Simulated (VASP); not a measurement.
K: single point with r2SCAN

The system is K.

```
CELL_PARAMETERS angstrom
4.46415 0.00000 0.00000
0.00000 4.46415 0.00000
0.00000 0.00000 4.46415
ATOMIC_POSITIONS crystal
K 0.00000 0.00000 0.00000
```

This isn't the form of K at room conditions, which is bcc.

```
Program             : VASP 6.6.1
Task                : single point
Functional          : r2SCAN
Potentials or basis : VASP PAW PBE potentials, release 64 (K_sv)
Cutoff              : 550 eV
k mesh              : 8 × 8 × 8
Occupations         : fermi-dirac, width 0.1 eV
Spin                : no spin polarisation
```

```yaml
Pressure: -0.3 GPa
Band_gap_on_the_k_mesh: zero (an odd number of electrons rules out a gap without spin polarisation)
```

Levels at points of the mesh, in eV from the Fermi level:
```csv
k point,band 2,band 3,band 4,band 5,band 6,band 7
"(0.00, 0.00, 0.00)",-16.66,-16.66,-16.66,-2.07,3.17,3.17
"(0.50, 0.00, 0.00)",-16.72,-16.66,-16.66,0.05,0.07,3.82
"(0.50, 0.50, 0.00)",-16.71,-16.71,-16.65,1.22,2.10,2.10
"(0.50, 0.50, 0.50)",-16.70,-16.70,-16.70,2.46,2.46,2.46
```

Run time: 110 s on 1 thread of Intel Xeon 8481C, on a shared host, peak memory 0.23 GiB.

Caveat: the PAW data sets were made with another functional, which shifts forces and pressure a little.
